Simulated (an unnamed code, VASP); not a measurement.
## ScAl3: VASP beside the unnamed code

```xyz
4
Lattice="-2.0116 2.0116 4.4089 2.0116 -2.0116 4.4089 2.0116 2.0116 -4.4089" Properties=species:S:1:pos:R:3 pbc="T T T"
Sc    0.0000    0.0000    0.0000
Al    0.0000    2.0116    2.2044
Al    2.0116    0.0000    2.2044
Al    0.0000    0.0000    4.4089
```

Alike in both runs: functional PBE; k mesh 14 × 14 × 14; occupations gaussian, width 0.1 eV; no spin polarisation.

The unnamed code relaxed the structure, and its values are those at the end. VASP's run is a single point on that final structure, the one shown.

|  | VASP | unnamed code |
| --- | --- | --- |
| version | VASP 6.6.1 | unnamed code |
| potentials or method | VASP PAW PBE potentials, release 64 (Sc_sv, Al) | scalar-relativistic, plane waves, PAW |
| plane-wave cutoff (eV) | 520 | 420 |
| valence electrons in the cell | 20 | 20 |

```tsv
	VASP	unnamed code	unnamed code less VASP
gap on the k mesh at the Fermi level (eV)	none	none	-
pressure (GPa)	0.0	0.0	-0.01
```

A gap of «none» marks a metal or a gap that the smearing closes.

Time and hardware:

|  | VASP | unnamed code |
| --- | --- | --- |
| wall time | not given | 65 s |
| run on | 1 core | 1 thread |
| processor | Intel Xeon Platinum 8259CL (Skylake/Cascade Lake) | Intel Xeon Platinum 8259CL (Skylake/Cascade Lake) |
| launch command | `mpirun -np 1 vasp_std > vasp.out` | `dft run input.yaml --threads 1 --pin off --max-ram 3072MiB --backend cpu --events-out ev --progress --plain --runs-dir out` |

Each time is that of a single run on a shared host, so it is rough. The unnamed code's time covers its whole relaxation, of 4 steps. The unnamed code was a development build. These times show the scale of the cost.
